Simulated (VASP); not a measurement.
# TeWSe in VASP: single point with PBEsol+D3(BJ)

Aim: the single point of TeWSe with PBEsol+D3(BJ).

Everything below comes from runs of VASP 6.6.1. Logs are shortened: lines on timing, memory, paths and dates and some standing lists are left out, and cuts for length are marked.

### Step 1. The cell of the first run

The cell holds a slab with vacuum, 3 atoms: a = 3.397 Å, b = 3.397 Å, c = 25.320 Å, α = 90.00°, β = 90.00°, γ = 120.00°.

### Step 2. Single point, PBEsol+D3(BJ)

Contents of INCAR:

```
SYSTEM = TeWSe
ALGO = Normal
DIPOL = 0.5 0.5 0.629
EDIFF = 1E-6
ENCUT = 400
GGA = PS
GGA_COMPAT = .FALSE.
IDIPOL = 3
ISIF = 2
ISMEAR = 0
IVDW = 12
LASPH = .TRUE.
LCHARG = .FALSE.
LDIPOL = .TRUE.
LREAL = .FALSE.
LWAVE = .FALSE.
NBANDS = 20
NELM = 120
NELMDL = -8
PREC = Accurate
SIGMA = 0.04
```

Contents of KPOINTS:

```
k-points
0
G
  12 12 1
  0 0 0
```

Contents of POSCAR:

```
TeWSe
1.0
    3.3972276247      0.0000000000      0.0000000000
   -1.6986138123      2.9420854254      0.0000000000
    0.0000000000      0.0000000000     25.3200000000
Se W Te
1 1 1
Direct
    0.3333333333      0.6666666667      0.5620404910
    0.6666666667      0.3333333333      0.6255983220
    0.3333333333      0.6666666667      0.6987730670
```

Potentials or basis: VASP PAW PBE potentials, release 64 (Se, W_sv, Te).

Launch:

```console
$ cat potpaw_PBE.64/Se/POTCAR potpaw_PBE.64/W_sv/POTCAR potpaw_PBE.64/Te/POTCAR > POTCAR
$ mpirun -np 1 vasp_std > vasp.out
```

OUTCAR:

```text
SYSTEM = TeWSe
   EDIFF = 1E-6
   ENCUT = 400
   GGA = PS
   ISIF = 2
   ISMEAR = 0
   IVDW = 12
   LASPH = .TRUE.
   LREAL = .FALSE.
   NELM = 120
   NELMDL = -8
   PREC = Accurate
 IVDW          = 12

 ion  position               nearest neighbor table
   1  0.333  0.667  0.562-   2 2.54   2 2.54   2 2.54
   2  0.667  0.333  0.626-   1 2.54   1 2.54   1 2.54   3 2.70   3 2.70   3 2.70
   3  0.333  0.667  0.699-   2 2.70   2 2.70   2 2.70

  LATTYP: Found a hexagonal cell.
 ALAT       =     3.3972276247
 C/A-ratio  =     7.4531361443

  Lattice vectors:

 A1 = (   3.3972276247,   0.0000000000,   0.0000000000)
 A2 = (  -1.6986138123,   2.9420854254,   0.0000000000)
 A3 = (   0.0000000000,   0.0000000000,  25.3200000000)

Analysis of symmetry for initial positions (statically):
=====================================================================
 Subroutine PRICEL returns:
 Original cell was already a primitive cell.

 Routine SETGRP: Setting up the symmetry group for a
 hexagonal supercell.

 Subroutine GETGRP returns: Found  6 space group operations
 (whereof  6 operations were pure point group operations)
 out of a pool of 24 trial point group operations.

The static configuration has the point symmetry C_3v.

Analysis of symmetry for dynamics (positions and initial velocities):
=====================================================================
 Subroutine PRICEL returns:
 Original cell was already a primitive cell.

 Routine SETGRP: Setting up the symmetry group for a
 hexagonal supercell.

 Subroutine GETGRP returns: Found  6 space group operations
 (whereof  6 operations were pure point group operations)
 out of a pool of 24 trial point group operations.

The dynamic configuration has the point symmetry C_3v.

 Subroutine INISYM returns: Found  6 space group operations
 (whereof  6 operations are pure point group operations),
 and found     1 'primitive' translations

----------------------------------------------------------------------------------------

                                     Primitive cell

  volume of cell :     253.0717

  direct lattice vectors                    reciprocal lattice vectors
     3.397227625  0.000000000  0.000000000     0.294357668  0.169947479  0.000000000
    -1.698613812  2.942085425  0.000000000     0.000000000  0.339894957  0.000000000
     0.000000000  0.000000000 25.320000000     0.000000000  0.000000000  0.039494471

  length of vectors
     3.397227625  3.397227625 25.320000000     0.339894957  0.339894957  0.039494471

  position of ions in fractional coordinates (direct lattice)
     0.333333333  0.666666667  0.562040491
     0.666666667  0.333333333  0.625598322
     0.333333333  0.666666667  0.698773067

  ion indices of the primitive-cell ions
   primitive index   ion index
                 1           1
                 2           2
                 3           3

----------------------------------------------------------------------------------------

 KPOINTS: k-points

Automatic generation of k-mesh.
 Grid dimensions read from file:
 generate k-points for:   12   12    1

 Generating k-lattice:

  Cartesian coordinates                     Fractional coordinates (reciprocal lattice)
     0.024529806  0.014162290  0.000000000     0.083333333  0.000000000  0.000000000
     0.000000000  0.028324580  0.000000000     0.000000000  0.083333333  0.000000000
     0.000000000  0.000000000  0.039494471     0.000000000  0.000000000  1.000000000

  Length of vectors
     0.028324580  0.028324580  0.039494471

  Shift w.r.t. Gamma in fractional coordinates (k-lattice)
     0.000000000  0.000000000  0.000000000

 Subroutine IBZKPT returns following result:
 ===========================================

 Found     19 irreducible k-points:

 Following reciprocal coordinates:
            Coordinates               Weight
  0.000000  0.000000  0.000000      1.000000
  0.083333 -0.000000  0.000000      6.000000
  0.166667 -0.000000  0.000000      6.000000
  0.250000  0.000000  0.000000      6.000000
  0.333333 -0.000000  0.000000      6.000000
  0.416667  0.000000  0.000000      6.000000
[... 11 lines left out ...]
  0.333333  0.250000  0.000000     12.000000
  0.333333  0.333333  0.000000      2.000000
   k-points           NKPTS =     19   k-points in BZ     NKDIM =     19   number of bands    NBANDS=     20
   number of dos      NEDOS =    301   number of ions     NIONS =      3
   total plane-waves  NPLWV =  96768
   dimension x,y,z NGX =    24 NGY =   24 NGZ =  168
   dimension x,y,z NGXF=    48 NGYF=   48 NGZF=  336
   ions per type =               1   1   1
   NGX,Y,Z   is equivalent  to a cutoff of  11.74, 11.74, 11.03 a.u.
   NGXF,Y,Z  is equivalent  to a cutoff of  23.49, 23.49, 22.06 a.u.
 SYSTEM =  TeWSe
   PREC   = accura    normal or accurate (medium, high low for compatibility)
   ISTART =      0    job   : 0-new  1-cont  2-samecut
   ICHARG =      2    charge: 1-file 2-atom 10-const
   ISPIN  =      1    spin polarized calculation?
   LNONCOLLINEAR =      F non collinear calculations
   LSORBIT =      F    spin-orbit coupling
   LASPH  =      T    aspherical Exc in radial PAW
   ENCUT  =  400.0 eV  29.40 Ry    5.42 a.u.   5.54  5.54 41.29*2*pi/ulx,y,z
   NELM   =    120;   NELMIN=  2; NELMDL= -8     # of ELM steps
   EDIFF  = 0.1E-05   stopping-criterion for ELM
   LREAL  =      F    real-space projection
   EDIFFG = 0.1E-04   stopping-criterion for IOM
   NSW    =      0    number of steps for IOM
   IBRION =     -1    ionic relax: 0-MD 1-quasi-New 2-CG
   NFREE  =      0    steps in history (QN), initial steepest desc. (CG)
   ISIF   =      2    stress and relaxation
   ISYM   =      2    0-nonsym 1-usesym 2-fastsym
   POTIM  = 0.5000    time-step for ionic-motion
   TEBEG  =    0.0;   TEEND  =   0.0 temperature during run
   PSTRESS=    0.0 pullay stress
   NELECT =      26.0000    total number of electrons
   NUPDOWN=      -1.0000    fix difference up-down
   EMIN   =  10.00;   EMAX   =-10.00  energy-range for DOS
   EFERMI =   0.00;   METHOD = LEGACY
   ISMEAR =     0;   SIGMA  =   0.04  broadening in eV -4-tet -1-fermi 0-gaus
   EFERMI_NEDOS =   21; number of points for ismear=-14 and -15
   IALGO  =     38    algorithm
   IMIX   =      4    mixing-type and parameters
     AMIX     =   0.40;   BMIX     =  1.00
     AMIX_MAG =   1.60;   BMIX_MAG =  1.00
  volume/ion in A,a.u.               =      84.36       569.27
  Fermi-wavevector in a.u.,A,eV,Ry     =   0.766746  1.448939  7.998853  0.587899
  Thomas-Fermi vector in A             =   1.867152
   LORBIT       =      0    0 simple, 1 ext, 2 COOP (PROOUT), +10 PAW based schemes
   GGA     = PS    functional components
   LHFCALC =     F    Hartree Fock is set to
   AEXX    =    0.0000 exact exchange contribution
   IVDW    =    12    specifies the selected vdW correction
   LEPSILON=     F    determine dielectric tensor
   LRPA    =     F    only Hartree local field effects (RPA)
 non-spin polarized calculation
 Gauss-broadening in eV      SIGMA  =   0.04
  energy-cutoff  :      400.00
  volume of cell :      253.07
 maximum number of plane-waves:      4691
 NGX is ok and might be reduce to    24
   NGX = 11   NGY = 11   NGZ = 83

 dipolmoment           0.000000      0.000000      0.000005 electrons x Angstroem

 number of electron      26.0000004 magnetization

 dipolmoment           0.000000      0.000000     -0.036198 electrons x Angstroem

 Free energy of the ion-electron system (eV)
  ---------------------------------------------------
  ext. energy  EPLUGINS =         0.00000000
  ---------------------------------------------------
  free energy    TOTEN  =       -22.04623406 eV

  energy without entropy =      -22.04623406  energy(sigma->0) =      -22.04623406

 E-fermi :  -1.4864     XC(G=0):  -3.2807

 val. band max:       -1.8459631286   @ k =   0.3333   0.3333   0.0000
 cond. band min:      -0.4255095994   @ k =   0.3333   0.3333   0.0000
 fundamental gap:      1.4204535293
 Fermi energy:        -1.4864034083

 k-point     1 :       0.0000    0.0000    0.0000
  band No.  band energies     occupation
      1     -75.6772      2.00000
      2     -39.9261      2.00000
      3     -39.8253      2.00000
      4     -39.8253      2.00000
      5     -15.9905      2.00000
      6     -14.4623      2.00000
[... 12 lines left out ...]
     19       2.9774      0.00000
     20       3.2013      0.00000

 k-point     2 :       0.0833   -0.0000    0.0000
  band No.  band energies     occupation
      1     -75.6768      2.00000
      2     -39.9239      2.00000
      3     -39.8365      2.00000
      4     -39.8280      2.00000
      5     -15.8976      2.00000
      6     -14.3886      2.00000
[... 12 lines left out ...]
     19       3.2191      0.00000
     20       3.3262      0.00000

 k-point     3 :       0.1667   -0.0000    0.0000
  band No.  band energies     occupation
      1     -75.6756      2.00000
      2     -39.9178      2.00000
      3     -39.8671      2.00000
      4     -39.8352      2.00000
      5     -15.6362      2.00000
      6     -14.1684      2.00000
[... 12 lines left out ...]
     19       3.6312      0.00000
     20       3.6904      0.00000

 k-point     4 :       0.2500    0.0000    0.0000
  band No.  band energies     occupation
      1     -75.6740      2.00000
      2     -39.9102      2.00000
      3     -39.9081      2.00000
      4     -39.8450      2.00000
      5     -15.2599      2.00000
      6     -13.8063      2.00000
[... 12 lines left out ...]
     19       4.1306      0.00000
     20       4.2703      0.00000

 k-point     5 :       0.3333   -0.0000    0.0000
  band No.  band energies     occupation
      1     -75.6724      2.00000
      2     -39.9498      2.00000
      3     -39.9013      2.00000
      4     -39.8549      2.00000
      5     -14.8613      2.00000
      6     -13.3284      2.00000
[... 12 lines left out ...]
     19       4.1343      0.00000
     20       4.7124      0.00000

 k-point     6 :       0.4167    0.0000    0.0000
  band No.  band energies     occupation
      1     -75.6712      2.00000
      2     -39.9797      2.00000
      3     -39.8953      2.00000
      4     -39.8620      2.00000
      5     -14.5549      2.00000
      6     -12.8433      2.00000
[... 12 lines left out ...]
     19       4.3925      0.00000
     20       4.8273      0.00000

 k-point     7 :       0.5000    0.0000    0.0000
  band No.  band energies     occupation
      1     -75.6708      2.00000
      2     -39.9906      2.00000
      3     -39.8930      2.00000
      4     -39.8647      2.00000
      5     -14.4393      2.00000
      6     -12.6147      2.00000
[... 12 lines left out ...]
     19       4.6465      0.00000
     20       5.0344      0.00000
[... 162 lines left out ...]
 k-point    15 :       0.3333    0.1667    0.0000
  band No.  band energies     occupation
      1     -75.6708      2.00000
      2     -39.9700      2.00000
      3     -39.8931      2.00000
      4     -39.8857      2.00000
      5     -14.4505      2.00000
      6     -12.6655      2.00000
[... 12 lines left out ...]
     19       5.0789      0.00000
     20       5.7605      0.00000

 k-point    16 :       0.4167    0.1667    0.0000
  band No.  band energies     occupation
      1     -75.6704      2.00000
      2     -39.9772      2.00000
      3     -39.8912      2.00000
      4     -39.8902      2.00000
      5     -14.3507      2.00000
      6     -12.4565      2.00000
[... 12 lines left out ...]
     19       5.3998      0.00000
     20       5.9230      0.00000

 k-point    17 :       0.2500    0.2500    0.0000
  band No.  band energies     occupation
      1     -75.6708      2.00000
      2     -39.9602      2.00000
      3     -39.8956      2.00000
      4     -39.8930      2.00000
      5     -14.4542      2.00000
      6     -12.6815      2.00000
[... 12 lines left out ...]
     19       5.0944      0.00000
     20       5.3363      0.00000

 k-point    18 :       0.3333    0.2500    0.0000
  band No.  band energies     occupation
      1     -75.6702      2.00000
      2     -39.9624      2.00000
      3     -39.9121      2.00000
      4     -39.8900      2.00000
      5     -14.2993      2.00000
      6     -12.3631      2.00000
[... 12 lines left out ...]
     19       4.6098      0.00000
     20       5.9587      0.00000

 k-point    19 :       0.3333    0.3333    0.0000
  band No.  band energies     occupation
      1     -75.6700      2.00000
      2     -39.9501      2.00000
      3     -39.9314      2.00000
      4     -39.8889      2.00000
      5     -14.2436      2.00000
      6     -12.2429      2.00000
[... 12 lines left out ...]
     19       4.0134      0.00000
     20       6.3696      0.00000

------------------------ aborting loop because EDIFF is reached ----------------------------------------

 vacuum level on the upper side and lower side of the slab       (xc-potential included)        -0.328         0.311

 Edisp (eV)   -0.95341

 E8    (eV) :    -0.6769

  FORCE on cell =-STRESS in cart. coord.  units (eV):
  Direction    XX          YY          ZZ          XY          YZ          ZX
  --------------------------------------------------------------------------------------
  -------------------------------------------------------------------------------------
  Total      -1.13093    -1.13093     0.24036    -0.00000     0.00000    -0.00000
  in kB      -7.15983    -7.15983     1.52173    -0.00000     0.00000    -0.00000
  external pressure =       -4.27 kB  Pullay stress =        0.00 kB

 VOLUME and BASIS-vectors are now :
 -----------------------------------------------------------------------------
  energy-cutoff  :      400.00
  volume of cell :      253.07
      direct lattice vectors                 reciprocal lattice vectors
     3.397227625  0.000000000  0.000000000     0.294357668  0.169947479  0.000000000
    -1.698613812  2.942085425  0.000000000     0.000000000  0.339894957  0.000000000
     0.000000000  0.000000000 25.320000000     0.000000000  0.000000000  0.039494471

 POSITION                                       TOTAL-FORCE (eV/Angst)
 -----------------------------------------------------------------------------------
     -0.00000      1.96139     14.23087        -0.000000      0.000000     -0.053338
      1.69861      0.98070     15.84015        -0.000000     -0.000000     -0.044285
     -0.00000      1.96139     17.69293         0.000000      0.000000      0.097623
 -----------------------------------------------------------------------------------
    total drift:                               -0.000000      0.000000      0.000992

  FREE ENERGIE OF THE ION-ELECTRON SYSTEM (eV)
  ---------------------------------------------------
  free  energy   TOTEN  =       -22.9996471397 eV

  energy  without entropy=      -22.9996471397  energy(sigma->0) =      -22.99964714

 vacuum level on the upper side and lower side of the slab         2.843         3.497
```

Wall time 2.1 min (1 thread of Intel Xeon (Emerald Rapids), shared host); peak memory 0.34 GiB.

Results:

```
Free energy                : -22.9996 eV
Largest force              : 0.098 eV/Å
Band gap on the k mesh     : 1.42 eV
Dispersion energy per atom : -0.318 eV
```

Forces in eV/Å, atoms in the order of the input:
```
Se   0.000  0.000 -0.053
W    0.000  0.000 -0.044
Te   0.000  0.000  0.098
```

Caveat: the PAW data sets were made with another functional, which shifts forces and pressure a little; spin-orbit coupling is left out, which moves the levels of the heavy elements.
